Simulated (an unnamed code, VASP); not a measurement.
**Two plane-wave programs on BiF**

Contents of INCAR:

```
  PREC = Accurate
  ENCUT = 520
  EDIFF = 1E-7
  ISMEAR = 0
  SIGMA = 0.1
  LREAL = False
  LASPH = True
  NELM = 100
  ALGO = Fast
  ISIF = 2
  LWAVE = False
  LCHARG = False
  GGA = PE
  NBANDS = 54
```

The input KPOINTS:

```
regular mesh
0
Gamma
  6 6 2
```

Contents of POSCAR:

```
BiF
1.0
    3.6580273400      0.0000000000      0.0000000000
   -1.8290136700      3.1679446100      0.0000000000
    0.0000000000      0.0000000000     12.0538558200
Bi F
4 4
Direct
    0.3333333300      0.6666666700      0.8750000000
    0.6666666700      0.3333333300      0.1250000000
    0.6666666700      0.3333333300      0.3750000000
    0.3333333300      0.6666666700      0.6250000000
    0.6666666700      0.3333333300      0.7500000000
    0.0000000000      0.0000000000      0.0000000000
    0.3333333300      0.6666666700      0.2500000000
    0.0000000000      0.0000000000      0.5000000000
```

Input for the unnamed code:

```yaml
crystal:
  lattice:
    - [3.65802734, 0.0, 0.0]
    - [-1.82901367, 3.16794461, 0.0]
    - [0.0, 0.0, 12.05385582]
  atoms:
    - { symbol: Bi, position: [0.33333333, 0.66666667, 0.875] }
    - { symbol: Bi, position: [0.66666667, 0.33333333, 0.125] }
    - { symbol: Bi, position: [0.66666667, 0.33333333, 0.375] }
    - { symbol: Bi, position: [0.33333333, 0.66666667, 0.625] }
    - { symbol: F, position: [0.66666667, 0.33333333, 0.75] }
    - { symbol: F, position: [0.0, 0.0, 0.0] }
    - { symbol: F, position: [0.33333333, 0.66666667, 0.25] }
    - { symbol: F, position: [0.0, 0.0, 0.5] }
basis:
  ecutwfc: 420
kpoints:
  mp_grid: { grid: [6, 6, 2] }
hamiltonian:
  xc: pbe
scf:
  occupations: { method: gaussian, width: 0.1 }
  lower_state_search: "off"
output:
  forces: true
  stress: true
  eigenvalues: true
```

Alike in both runs: task single point; functional PBE; k mesh 6 × 6 × 2; occupations gaussian, width 0.1 eV; no spin polarisation.

|  | VASP | unnamed code |
| --- | --- | --- |
| version | VASP 6.6.1 | unnamed code |
| potentials or method | VASP PAW PBE potentials, release 64 (Bi_d, F) | scalar-relativistic, plane waves, PAW |
| plane-wave cutoff (eV) | 520 | 420 |
| valence electrons in the cell | 88 | 88 |

The unnamed code gave:

| Quantity | Value |
| --- | --- |
| gap on the k mesh at the Fermi level (eV) | none |
| pressure (GPa) | 20.0 |
| traceless stress, the component that is largest in VASP (GPa) | 2.21 |
| rms of the force components (eV/Å) | 0.329 |

Task: Estimate VASP's values.

Result: gap on the k mesh at the Fermi level (eV): none; pressure (GPa): 19.8; traceless stress, the component that is largest in VASP (GPa): 2.25; rms of the force components (eV/Å): 0.330.

Atom by atom the forces differ by 0.001 eV/Å (rms over components). A gap of «none» marks a metal or a gap that the smearing closes.

Spin-orbit coupling is off throughout.

Time and hardware:

|  | unnamed code | VASP |
| --- | --- | --- |
| wall time | 15 s | not given |
| run on | 1 thread | 1 core |
| processor | Intel Xeon at 2.5 GHz (Skylake/Cascade Lake) | virtual AMD Turin |
| launch command | `dft run input.yaml --threads 1 --pin off --max-ram 2560MiB --backend cpu --events-out ev --progress --plain --runs-dir out` | `mpirun -np 1 vasp_std > vasp.out` |

Each run was timed once on a host shared with other jobs, which can slow it. A run may also have computed things that aren't shown. The unnamed code was a development build.
